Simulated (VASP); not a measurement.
# TiTe2 (P-3m1) in VASP: a series of runs, part 2 of 2

VASP 6.6.1.

**4. Single point, PBE (strain +0.025 along x and y, +0.025 along z)**

Input file INCAR:

```
SYSTEM = TiTe2
ALGO = Normal ; EDIFF = 1E-6
ENCUT = 520 ; GGA = PE
ISIF = 2 ; ISMEAR = 0
LASPH = .True. ; LCHARG = .True.
LELF = .True. ; LREAL = .False.
LVHAR = .True. ; LWAVE = .False.
NBANDS = 19 ; NELM = 80
PREC = Accurate ; SIGMA = 0.15
```

Input file KPOINTS:

```
k-points
0
Gamma
  12 12 8
  0 0 0
```

Input file POSCAR:

```
TiTe2
1.0
    3.8714259098      0.0000000000      0.0000000000
   -1.9357129549      3.3527531868      0.0000000000
    0.0000000000      0.0000000000      6.6604500000
Ti Te
1 2
Direct
    0.0000000000      0.0000000000      0.0000000000
    0.6666666667      0.3333333333      0.2628000000
    0.3333333333      0.6666666667      0.7372000000
```

Potentials or basis: VASP PAW PBE potentials, release 64 (Ti_sv, Te).

Run with:

```console
> cat potpaw_PBE.64/Ti_sv/POTCAR potpaw_PBE.64/Te/POTCAR > POTCAR
> mpirun -np 1 vasp_std > vasp.out
```

OUTCAR:

```text
SYSTEM = TiTe2
   EDIFF = 1E-6
   ENCUT = 520
   GGA = PE
   ISIF = 2
   ISMEAR = 0
   LASPH = .True.
   LREAL = .False.
   NELM = 80
   PREC = Accurate

 ion  position               nearest neighbor table
   1  0.000  0.000  0.000-   2 2.84   3 2.84   2 2.84   3 2.84   2 2.84   3 2.84
   2  0.667  0.333  0.263-   1 2.84   1 2.84   1 2.84
   3  0.333  0.667  0.737-   1 2.84   1 2.84   1 2.84

  LATTYP: Found a hexagonal cell.
 ALAT       =     3.8714259098
 C/A-ratio  =     1.7204126219

  Lattice vectors:

 A1 = (   3.8714259098,   0.0000000000,   0.0000000000)
 A2 = (  -1.9357129549,   3.3527531868,   0.0000000000)
 A3 = (   0.0000000000,   0.0000000000,   6.6604500000)

Analysis of symmetry for initial positions (statically):
=====================================================================
 Subroutine PRICEL returns:
 Original cell was already a primitive cell.

 Routine SETGRP: Setting up the symmetry group for a
 hexagonal supercell.

 Subroutine GETGRP returns: Found 12 space group operations
 (whereof 12 operations were pure point group operations)
 out of a pool of 24 trial point group operations.
[... 163 lines left out ...]

  energy without entropy =      -16.14658465  energy(sigma->0) =      -16.15440201

 E-fermi :   5.9874     XC(G=0):  -9.5267

 val. band max:        5.9869928074   @ k =   0.5000  -0.0000   0.1250
 cond. band min:       5.9974775648   @ k =   0.5000  -0.0000   0.0000
 fundamental gap:      0.0104847573
 Fermi energy:         5.9873667593

 k-point     1 :       0.0000    0.0000    0.0000
  band No.  band energies     occupation
      1     -51.6904      2.00000
      2     -27.9345      2.00000
      3     -27.9345      2.00000
      4     -27.8786      2.00000
      5      -6.0243      2.00000
      6      -4.7345      2.00000
[... 505 lines left out ...]
      6      -4.6621      2.00000
[... 11 lines left out ...]
     18      12.0690      0.00000
     19      12.3528      0.00000

 [... further k-points ...]

------------------------ aborting loop because EDIFF is reached ----------------------------------------

  FORCE on cell =-STRESS in cart. coord.  units (eV):
  Direction    XX          YY          ZZ          XY          YZ          ZX
  --------------------------------------------------------------------------------------
  -------------------------------------------------------------------------------------
  Total       -1.8319514     -1.8319514     -1.5828104      0.0000000      0.0000000      0.0000000
  in kB      -33.9506748    -33.9506748    -29.3334654      0.0000000      0.0000000      0.0000000
  external PRESSURE =     -32.4116050 kB  Pullay stress =       0.0000000 kB

 VOLUME and BASIS-vectors are now :
 -----------------------------------------------------------------------------
  energy-cutoff  :      520.00
  volume of cell :       86.45
      direct lattice vectors                 reciprocal lattice vectors
     3.871425910  0.000000000  0.000000000     0.258302761  0.149131168  0.000000000
    -1.935712955  3.352753187  0.000000000     0.000000000  0.298262337  0.000000000
     0.000000000  0.000000000  6.660450000     0.000000000  0.000000000  0.150140006

 POSITION                                       TOTAL-FORCE (eV/Angst)
 -----------------------------------------------------------------------------------
      0.00000      0.00000      0.00000         0.000000      0.000000      0.000000
      1.93571      1.11758      1.75037        -0.000000      0.000000     -0.534080
     -0.00000      2.23517      4.91008         0.000000      0.000000      0.534080
 -----------------------------------------------------------------------------------
    total drift:                               -0.000000      0.000000      0.000000

  FREE ENERGIE OF THE ION-ELECTRON SYSTEM (eV)
  ---------------------------------------------------
  free  energy   TOTEN  =       -16.1622193690 eV

  energy  without entropy=      -16.1465846454  energy(sigma->0) =      -16.15440201
```

Wall time 1.7 min (1 thread of Intel Xeon 6975P-C (Granite Rapids), shared host); peak memory 0.36 GiB.

What came out:

```yaml
Free_energy: -16.1622 eV
Pressure: -3.2 GPa
Largest_force: 0.534 eV/Å
Band_gap_on_the_k_mesh: zero (bands 12 and 13 overlap by 0.55 eV)
```

Forces in eV/Å, atoms in the order of the input:
```
Ti   0.000  0.000  0.000
Te   0.000  0.000 -0.534
Te   0.000  0.000  0.534
```

Stress tensor (GPa, compression positive):
```
-3.40  0.00  0.00
 0.00 -3.40  0.00
 0.00  0.00 -2.93
```

Caveat: the cell differs from its parent crystal (strain +0.025 along x and y, +0.025 along z); the cell stands under tension; spin-orbit coupling is left out, which moves the levels of the heavy elements; this functional lacks dispersion, which binds layers or chains, so the pressure and a relaxed spacing across them are unreliable.

**5. Summary**

```csv
cell,gap on the mesh (eV),pressure (GPa),largest force (eV/Å)
"a = 3.871, b = 3.871, c = 6.498 Å, angles 90.0, 90.0, 120.0°, 3 atoms",none,-1.9,0.27
"a = 3.966, b = 3.966, c = 6.336 Å, angles 90.0, 90.0, 120.0°, 3 atoms",none,-2.9,0.28
"a = 3.871, b = 3.871, c = 6.660 Å, angles 90.0, 90.0, 120.0°, 3 atoms",none,-3.2,0.53
```

Alike in all rows: task single point; level PBE; potentials or basis VASP PAW PBE potentials, release 64 (Ti_sv, Te); no spin polarisation; k mesh 12 × 12 × 8; cutoff (eV) 520; smearing gaussian 0.15 eV.

Caveats: spin-orbit coupling is left out, which moves the levels of the heavy elements; this functional lacks dispersion, which binds layers or chains, so the pressure and a relaxed spacing across them are unreliable; the cell stands under tension (at least some runs).

Total energies depend on the potentials used, so only differences within one code and one set of settings carry meaning.

The gap in the log of VASP goes by the Fermi energy; the results here count the filled bands.